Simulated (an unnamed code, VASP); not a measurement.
# Be4TeSe3 in VASP and in the unnamed code

```xyz
8
Lattice="-3.1817 3.1817 3.1817 3.1817 -3.1817 3.1817 3.1817 3.1817 -3.1817" Properties=species:S:1:pos:R:3 pbc="T T T"
Be   -1.4635    1.4635    1.4635
Be    1.4635   -1.4635    1.4635
Be    1.4635    1.4635   -1.4635
Be    1.7182    1.7182    1.7182
Te    0.0000    0.0000    0.0000
Se    3.1817    0.0000    0.0000
Se    0.0000    3.1817    0.0000
Se    0.0000    0.0000    3.1817
```

Change from the starting cell: species swapped into the Na3PSe4 type (I-43m, No. 217).

Alike in both runs: functional PBE; k mesh 3 × 3 × 3; occupations gaussian, width 0.15 eV; no spin polarisation.

The unnamed code relaxed the structure, and its values are those at the end. VASP's run is a single point on that final structure, the one shown.

```csv
,VASP,unnamed code
version,VASP 6.6.1,unnamed code
potentials or method,"VASP PAW PBE potentials, release 64 (Be, Te, Se), cutoff 600 eV","scalar-relativistic, plane waves, PAW"
valence electrons in the cell,32,72
```

|  | VASP | unnamed code | unnamed code less VASP |
| --- | --- | --- | --- |
| gap on the k mesh at the Fermi level (eV) | none | none | - |
| pressure (GPa) | 0.0 | 0.0 | -0.06 |
| rms of the force components (eV/Å) | 0.016 | 0.012 | -0.0043 |

A gap of «none» marks a metal or a gap that the smearing closes. VASP's potentials hold 32 valence electrons a cell and the unnamed code's 72, so a difference there can come from the potentials and not from the codes.

The k mesh is coarse, so the values compare programs but aren't converged. Spin-orbit coupling is off throughout.

Run times:

|  | VASP | unnamed code |
| --- | --- | --- |
| wall time | not given | 13 s |
| run on | 1 core | 1 thread |
| processor | AMD EPYC 7R43 (Zen 3) | Intel Xeon Platinum 8488C (Sapphire Rapids) |
| launch command | `mpirun -np 1 vasp_std > vasp.out` | `dft run input.yaml --threads 1 --pin off --max-ram 2560MiB --backend cpu --events-out ev --progress --plain --runs-dir out` |

Each time is that of a single run on a host shared with other jobs, which can slow it. The unnamed code's time covers its whole relaxation, of 6 steps. The unnamed code was a development build. These times show the scale of the cost.
